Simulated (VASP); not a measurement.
GaSb: single point with PBE

The system is GaSb.

```
CELL_PARAMETERS angstrom
0.00000 3.05900 3.05900
3.05900 0.00000 3.05900
3.05900 3.05900 0.00000
ATOMIC_POSITIONS crystal
Ga 0.00054 0.00332 0.00722
Sb 0.26309 0.22789 0.24373
```

* Program: VASP 6.6.1
* Task: single point
* Functional: PBE
* Potentials or basis: VASP PAW PBE potentials, release 64 (Ga_d, Sb)
* Cutoff: 520 eV
* k mesh: 4 × 4 × 4
* Occupations: methfessel-paxton, width 0.02 eV
* Spin: no spin polarisation
* Dipole correction: no
* Further INCAR settings: ALGO = Normal; EDIFF = 1e-06; NBANDS = 16

```
Pressure               : 3.5 GPa
Largest force          : 0.993 eV/Å
Band gap on the k mesh : 0.13 eV, indirect (least direct gap 0.27 eV)
```

Forces on the atoms (eV/Å):
```
Ga  -0.927 -0.155 -0.320
Sb   0.927  0.155  0.320
```

Stress tensor (GPa, compression positive):
```
3.43 0.88 0.31
0.88 3.55 2.63
0.31 2.63 3.54
```

Levels at points of the mesh, in eV from the valence-band top:
```tsv
k point	band 7	band 8	band 9	band 10	band 11	band 12
(0.00, 0.00, 0.00)	-0.46	-0.07	0.00	0.27	2.44	2.65
(0.50, 0.00, 0.00)	-6.60	-1.46	-0.96	0.42	3.32	4.08
(0.00, 0.50, 0.00)	-6.13	-1.47	-1.05	0.13	3.28	3.86
(0.00, 0.00, 0.50)	-6.28	-1.51	-0.97	0.22	3.23	3.98
(0.50, 0.50, 0.50)	-6.78	-1.37	-1.03	0.53	3.48	4.02
(0.50, 0.50, 0.00)	-6.92	-2.68	-2.60	0.79	1.17	8.55
(0.00, 0.50, 0.50)	-6.84	-2.79	-2.54	0.67	1.31	8.40
(0.50, 0.00, 0.50)	-6.93	-2.64	-2.62	0.81	1.15	8.60
```

Wall time 42 s on 1 thread of Intel Xeon 8259CL, on a shared host, peak memory 0.19 GiB.

Caveat: the k points lie up to 0.44 Å⁻¹ apart; spin-orbit coupling is left out, which moves the levels of the heavy elements. A k mesh can miss the band edges.
